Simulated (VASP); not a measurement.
Input of a VASP 6.6.1 run:

The input INCAR:

```
SYSTEM = BiB
  PREC = Accurate
  ENCUT = 520
  EDIFF = 1E-6
  ISMEAR = -1
  SIGMA = 0.1
  LREAL = .FALSE.
  LASPH = .TRUE.
  NELM = 60
  ALGO = Normal
  ISIF = 2
  LWAVE = .FALSE.
  LCHARG = .FALSE.
  GGA = PE
  NBANDS = 26
```

File KPOINTS:

```
Automatic mesh
0
G
  11 11 7
  0 0 0
```

Contents of POSCAR:

```
BiB
1.0
    2.7989871728      0.0000000000      0.0000000000
   -1.3994935864      2.4239939966      0.0000000000
    0.0000000000      0.0000000000      5.3711320913
Bi B
2 2
Direct
    0.0000000000      0.0000000000      0.0000000000
    0.0000000000      0.0000000000      0.5000000000
    0.3333333333      0.6666666667      0.2500000000
    0.6666666667      0.3333333333      0.7500000000
```

Potentials or basis: VASP PAW PBE potentials, release 64 (Bi_d, B).

Launch:

```console
$ cat potpaw_PBE.64/Bi_d/POTCAR potpaw_PBE.64/B/POTCAR > POTCAR
$ mpirun -np 1 vasp_std > vasp.out
```

(1) Predict the band gap on the k mesh.

(2) Estimate the pressure.

## Answers

(1) zero (bands 18 and 19 overlap by 5.69 eV).

(2) 289.4 GPa.

Caveat: the cell stands under pressure; spin-orbit coupling is left out, which moves the levels of the heavy elements.

Timing: the PBE single point behind this (4 atoms in its input) needed 32 s of wall time on one MPI rank of Intel Xeon 8481C. The host was shared, so the time is rough.
